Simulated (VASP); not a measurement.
# Ca (P6_3/mmc) in VASP: notebook

Runs on Ca. Level: PBEsol. Tasks: single point, relaxation of cell and atoms.

Everything below comes from runs of VASP 6.6.1. Logs are shortened: lines on timing, memory, paths and dates and some standing lists are left out, and cuts for length are marked.

### Step 1. The cell of the first run

It takes space group P6_3/mmc (No. 194, hexagonal). The conventional cell has a = 3.831 Å, b = 3.831 Å, c = 6.430 Å, α = 90.00°, β = 90.00°, γ = 120.00°. Within 5.0 Å of Ca (site symmetry -6m2) lie 12 Ca at 3.83 to 3.90 Å.

This isn't the form of Ca at room conditions, which is fcc.

### Step 2. Single point, PBEsol

INCAR

```
PREC = Accurate ; ENCUT = 500
EDIFF = 1E-6 ; ISMEAR = -1
SIGMA = 0.05 ; LREAL = False
LASPH = True ; NELM = 120
ALGO = Normal ; ISIF = 2
LWAVE = False ; LCHARG = True
GGA = PS ; LELF = True
LVHAR = True ; NBANDS = 17
GGA_COMPAT = False
```

KPOINTS

```
Automatic mesh
0
Gamma
  7 7 4
```

POSCAR

```
Ca
1.0
    3.8305481433      0.0000000000      0.0000000000
   -1.9152740716      3.3173520025      0.0000000000
    0.0000000000      0.0000000000      6.4299391398
Ca
2
Direct
    0.3333333333      0.6666666667      0.2500000000
    0.6666666667      0.3333333333      0.7500000000
```

Potentials or basis: VASP PAW PBE potentials, release 64 (Ca_sv).

Launch:

```bash
> cat potpaw_PBE.64/Ca_sv/POTCAR > POTCAR
> mpirun -np 1 vasp_std > vasp.out
```

OUTCAR:

```text
PREC = Accurate
   ENCUT = 500
   EDIFF = 1E-6
   ISMEAR = -1
   LREAL = False
   LASPH = True
   NELM = 120
   ISIF = 2
   GGA = PS

 ion  position               nearest neighbor table
   1  0.333  0.667  0.250-
   2  0.667  0.333  0.750-

  LATTYP: Found a hexagonal cell.
 ALAT       =     3.8305481433
 C/A-ratio  =     1.6785950468

  Lattice vectors:

 A1 = (   3.8305481433,   0.0000000000,   0.0000000000)
 A2 = (  -1.9152740716,   3.3173520025,   0.0000000000)
 A3 = (   0.0000000000,   0.0000000000,   6.4299391398)

Analysis of symmetry for initial positions (statically):
=====================================================================
 Subroutine PRICEL returns:
 Original cell was already a primitive cell.

 Routine SETGRP: Setting up the symmetry group for a
 hexagonal supercell.

 Subroutine GETGRP returns: Found 24 space group operations
 (whereof 12 operations were pure point group operations)
 out of a pool of 24 trial point group operations.

The static configuration has the point symmetry D_3d.
 The point group associated with its full space group is D_6h.

Analysis of symmetry for dynamics (positions and initial velocities):
=====================================================================
 Subroutine PRICEL returns:
 Original cell was already a primitive cell.

 Routine SETGRP: Setting up the symmetry group for a
 hexagonal supercell.

 Subroutine GETGRP returns: Found 24 space group operations
 (whereof 12 operations were pure point group operations)
 out of a pool of 24 trial point group operations.

The dynamic configuration has the point symmetry D_3d.
 The point group associated with its full space group is D_6h.

 Subroutine INISYM returns: Found 24 space group operations
 (whereof 12 operations are pure point group operations),
 and found     1 'primitive' translations

----------------------------------------------------------------------------------------

                                     Primitive cell

  volume of cell :      81.7070

  direct lattice vectors                    reciprocal lattice vectors
     3.830548143  0.000000000  0.000000000     0.261059243  0.150722624  0.000000000
    -1.915274072  3.317352002  0.000000000     0.000000000  0.301445249  0.000000000
     0.000000000  0.000000000  6.429939140     0.000000000  0.000000000  0.155522467

  length of vectors
     3.830548143  3.830548143  6.429939140     0.301445249  0.301445249  0.155522467

  position of ions in fractional coordinates (direct lattice)
     0.333333333  0.666666667  0.250000000
     0.666666667  0.333333333  0.750000000

  ion indices of the primitive-cell ions
   primitive index   ion index
                 1           1
                 2           2

----------------------------------------------------------------------------------------

 KPOINTS: Automatic mesh

Automatic generation of k-mesh.
 Grid dimensions read from file:
 generate k-points for:    7    7    4

 Generating k-lattice:

  Cartesian coordinates                     Fractional coordinates (reciprocal lattice)
     0.037294178  0.021531803  0.000000000     0.142857143 -0.000000000  0.000000000
     0.000000000  0.043063607  0.000000000     0.000000000  0.142857143  0.000000000
     0.000000000  0.000000000  0.038880617     0.000000000  0.000000000  0.250000000

  Length of vectors
     0.043063607  0.043063607  0.038880617

  Shift w.r.t. Gamma in fractional coordinates (k-lattice)
     0.000000000  0.000000000  0.000000000

 Subroutine IBZKPT returns following result:
 ===========================================

 Found     24 irreducible k-points:

 Following reciprocal coordinates:
            Coordinates               Weight
  0.000000  0.000000  0.000000      1.000000
  0.142857  0.000000  0.000000      6.000000
  0.285714  0.000000  0.000000      6.000000
  0.428571  0.000000  0.000000      6.000000
  0.142857  0.142857  0.000000      6.000000
  0.285714  0.142857  0.000000     12.000000
[... 16 lines left out ...]
  0.428571  0.142857  0.500000      6.000000
  0.285714  0.285714  0.500000      6.000000
   k-points           NKPTS =     24   k-points in BZ     NKDIM =     24   number of bands    NBANDS=     17
   number of dos      NEDOS =    301   number of ions     NIONS =      2
   total plane-waves  NPLWV =  37632
   dimension x,y,z NGX =    28 NGY =   28 NGZ =   48
   dimension x,y,z NGXF=    56 NGYF=   56 NGZF=   96
   ions per type =               2
   NGX,Y,Z   is equivalent  to a cutoff of  12.15, 12.15, 12.41 a.u.
   NGXF,Y,Z  is equivalent  to a cutoff of  24.30, 24.30, 24.82 a.u.
 SYSTEM =  unknown system
   PREC   = accura    normal or accurate (medium, high low for compatibility)
   ISTART =      0    job   : 0-new  1-cont  2-samecut
   ICHARG =      2    charge: 1-file 2-atom 10-const
   ISPIN  =      1    spin polarized calculation?
   LNONCOLLINEAR =      F non collinear calculations
   LSORBIT =      F    spin-orbit coupling
   LASPH  =      T    aspherical Exc in radial PAW
   ENCUT  =  500.0 eV  36.75 Ry    6.06 a.u.   6.98  6.98 11.72*2*pi/ulx,y,z
   NELM   =    120;   NELMIN=  2; NELMDL= -5     # of ELM steps
   EDIFF  = 0.1E-05   stopping-criterion for ELM
   LREAL  =      F    real-space projection
   EDIFFG = 0.1E-04   stopping-criterion for IOM
   NSW    =      0    number of steps for IOM
   IBRION =     -1    ionic relax: 0-MD 1-quasi-New 2-CG
   NFREE  =      0    steps in history (QN), initial steepest desc. (CG)
   ISIF   =      2    stress and relaxation
   ISYM   =      2    0-nonsym 1-usesym 2-fastsym
   POTIM  = 0.5000    time-step for ionic-motion
   TEBEG  =    0.0;   TEEND  =   0.0 temperature during run
   PSTRESS=    0.0 pullay stress
   NELECT =      20.0000    total number of electrons
   NUPDOWN=      -1.0000    fix difference up-down
   EMIN   =  10.00;   EMAX   =-10.00  energy-range for DOS
   EFERMI =   0.00;   METHOD = LEGACY
   ISMEAR =    -1;   SIGMA  =   0.05  broadening in eV -4-tet -1-fermi 0-gaus
   EFERMI_NEDOS =   21; number of points for ismear=-14 and -15
   IALGO  =     38    algorithm
   IMIX   =      4    mixing-type and parameters
     AMIX     =   0.40;   BMIX     =  1.00
     AMIX_MAG =   1.60;   BMIX_MAG =  1.00
  volume/ion in A,a.u.               =      40.85       275.69
  Fermi-wavevector in a.u.,A,eV,Ry     =   1.024075  1.935221 14.268829  1.048729
  Thomas-Fermi vector in A             =   2.157843
   LORBIT       =      0    0 simple, 1 ext, 2 COOP (PROOUT), +10 PAW based schemes
   GGA     = PS    functional components
   LHFCALC =     F    Hartree Fock is set to
   AEXX    =    0.0000 exact exchange contribution
   IVDW    =     0    specifies the selected vdW correction
   LEPSILON=     F    determine dielectric tensor
   LRPA    =     F    only Hartree local field effects (RPA)
 non-spin polarized calculation
  energy-cutoff  :      500.00
  volume of cell :       81.71
 maximum number of plane-waves:      2087
 NGX is ok and might be reduce to    28

 number of electron      19.9999999 magnetization

 Free energy of the ion-electron system (eV)
  ---------------------------------------------------
  ext. energy  EPLUGINS =         0.00000000
  ---------------------------------------------------
  free energy    TOTEN  =        -4.27754218 eV

  energy without entropy =       -4.25926543  energy(sigma->0) =       -4.26840380

 E-fermi :   2.0985     XC(G=0):  -7.9139

 val. band max:        1.9693720002   @ k =   0.2857   0.0000   0.0000
 cond. band min:       2.1289892290   @ k =   0.2857   0.2857   0.0000
 fundamental gap:      0.1596172287
 Fermi energy:         2.0984993352

 k-point     1 :       0.0000    0.0000    0.0000
  band No.  band energies     occupation
      1     -39.7437      2.00000
      2     -39.7294      2.00000
      3     -20.8702      2.00000
      4     -20.7535      2.00000
      5     -20.7535      2.00000
      6     -20.7349      2.00000
[... 9 lines left out ...]
     16       4.6868      0.00000
     17       5.1878      0.00000

 k-point     2 :       0.1429    0.0000    0.0000
  band No.  band energies     occupation
      1     -39.7408      2.00000
      2     -39.7277      2.00000
      3     -20.8602      2.00000
      4     -20.7785      2.00000
      5     -20.7610      2.00000
      6     -20.7604      2.00000
[... 9 lines left out ...]
     16       4.8251      0.00000
     17       4.9745      0.00000

 k-point     3 :       0.2857    0.0000    0.0000
  band No.  band energies     occupation
      1     -39.7339      2.00000
      2     -39.7243      2.00000
      3     -20.8351      2.00000
      4     -20.8347      2.00000
      5     -20.8162      2.00000
      6     -20.7771      2.00000
[... 9 lines left out ...]
     16       5.0944      0.00000
     17       5.3115      0.00000

 k-point     4 :       0.4286    0.0000    0.0000
  band No.  band energies     occupation
      1     -39.7277      2.00000
      2     -39.7222      2.00000
      3     -20.8808      2.00000
      4     -20.8594      2.00000
      5     -20.8074      2.00000
      6     -20.7897      2.00000
[... 9 lines left out ...]
     16       5.8466      0.00000
     17       6.1482      0.00000

 k-point     5 :       0.1429    0.1429    0.0000
  band No.  band energies     occupation
      1     -39.7359      2.00000
      2     -39.7252      2.00000
      3     -20.8424      2.00000
      4     -20.8115      2.00000
      5     -20.8051      2.00000
      6     -20.7707      2.00000
[... 9 lines left out ...]
     16       4.8228      0.00000
     17       5.1219      0.00000

 k-point     6 :       0.2857    0.1429    0.0000
  band No.  band energies     occupation
      1     -39.7292      2.00000
      2     -39.7225      2.00000
      3     -20.8579      2.00000
      4     -20.8433      2.00000
      5     -20.8147      2.00000
      6     -20.7940      2.00000
[... 9 lines left out ...]
     16       5.3040      0.00000
     17       5.8090      0.00000

 k-point     7 :       0.4286    0.1429    0.0000
  band No.  band energies     occupation
      1     -39.7257      2.00000
      2     -39.7219      2.00000
      3     -20.8794      2.00000
      4     -20.8579      2.00000
      5     -20.8059      2.00000
      6     -20.7964      2.00000
[... 9 lines left out ...]
     16       5.8042      0.00000
     17       6.1171      0.00000

 k-point     8 :       0.2857    0.2857    0.0000
  band No.  band energies     occupation
      1     -39.7246      2.00000
      2     -39.7220      2.00000
      3     -20.8611      2.00000
      4     -20.8469      2.00000
      5     -20.8231      2.00000
      6     -20.8030      2.00000
[... 9 lines left out ...]
     16       5.6198      0.00000
     17       5.8861      0.00000
[... 203 lines left out ...]
      1     -39.7291      2.00000
      2     -39.7291      2.00000
      3     -20.8424      2.00000
      4     -20.8424      2.00000
      5     -20.7687      2.00000
      6     -20.7687      2.00000
[... 9 lines left out ...]
     16       4.9483      0.00000
     17       5.8177      0.00000

 k-point    20 :       0.4286    0.0000    0.5000
  band No.  band energies     occupation
      1     -39.7249      2.00000
      2     -39.7249      2.00000
      3     -20.8837      2.00000
      4     -20.8837      2.00000
      5     -20.7744      2.00000
      6     -20.7744      2.00000
[... 9 lines left out ...]
     16       5.0397      0.00000
     17       6.0545      0.00000

 k-point    21 :       0.1429    0.1429    0.5000
  band No.  band energies     occupation
      1     -39.7305      2.00000
      2     -39.7305      2.00000
      3     -20.8260      2.00000
      4     -20.8260      2.00000
      5     -20.7720      2.00000
      6     -20.7720      2.00000
[... 9 lines left out ...]
     16       4.8202      0.00000
     17       5.6551      0.00000

 k-point    22 :       0.2857    0.1429    0.5000
  band No.  band energies     occupation
      1     -39.7259      2.00000
      2     -39.7259      2.00000
      3     -20.8639      2.00000
      4     -20.8639      2.00000
      5     -20.7883      2.00000
      6     -20.7883      2.00000
[... 9 lines left out ...]
     16       4.8535      0.00000
     17       5.8797      0.00000

 k-point    23 :       0.4286    0.1429    0.5000
  band No.  band energies     occupation
      1     -39.7238      2.00000
      2     -39.7238      2.00000
      3     -20.8814      2.00000
      4     -20.8814      2.00000
      5     -20.7968      2.00000
      6     -20.7968      2.00000
[... 9 lines left out ...]
     16       4.8910      0.00000
     17       6.0764      0.00000

 k-point    24 :       0.2857    0.2857    0.5000
  band No.  band energies     occupation
      1     -39.7233      2.00000
      2     -39.7233      2.00000
      3     -20.8644      2.00000
      4     -20.8644      2.00000
      5     -20.8226      2.00000
      6     -20.8226      2.00000
[... 9 lines left out ...]
     16       4.7809      0.00000
     17       6.0549      0.00000

------------------------ aborting loop because EDIFF is reached ----------------------------------------

  FORCE on cell =-STRESS in cart. coord.  units (eV):
  Direction    XX          YY          ZZ          XY          YZ          ZX
  --------------------------------------------------------------------------------------
  -------------------------------------------------------------------------------------
  Total       -0.0027223     -0.0027223      0.0047255     -0.0000000      0.0000000      0.0000000
  in kB       -0.0533812     -0.0533812      0.0926612     -0.0000000      0.0000000      0.0000000
  external PRESSURE =      -0.0047004 kB  Pullay stress =       0.0000000 kB

 VOLUME and BASIS-vectors are now :
 -----------------------------------------------------------------------------
  energy-cutoff  :      500.00
  volume of cell :       81.71
      direct lattice vectors                 reciprocal lattice vectors
     3.830548143  0.000000000  0.000000000     0.261059243  0.150722624  0.000000000
    -1.915274072  3.317352002  0.000000000     0.000000000  0.301445249  0.000000000
     0.000000000  0.000000000  6.429939140     0.000000000  0.000000000  0.155522467

 POSITION                                       TOTAL-FORCE (eV/Angst)
 -----------------------------------------------------------------------------------
     -0.00000      2.21157      1.60748         0.000000     -0.000000      0.000000
      1.91527      1.10578      4.82245        -0.000000      0.000000      0.000000
 -----------------------------------------------------------------------------------
    total drift:                               -0.000000      0.000000     -0.000000

  FREE ENERGIE OF THE ION-ELECTRON SYSTEM (eV)
  ---------------------------------------------------
  free  energy   TOTEN  =        -4.2775421798 eV

  energy  without entropy=       -4.2592654276  energy(sigma->0) =       -4.26840380
```

Run time: 39 s. Hardware: 1 thread of Intel Xeon 8481C, shared host; peak memory 0.19 GiB.

Results:

```
Free energy            : -4.2775 eV
Pressure               : 0.0 GPa
Band gap on the k mesh : zero (bands 10 and 11 overlap by 0.45 eV)
```

Caveat: the PAW data sets were made with another functional, which shifts forces and pressure a little.

(Continued in part 2 of 2.)

The gap in the log of VASP goes by the Fermi energy; the results here count the filled bands.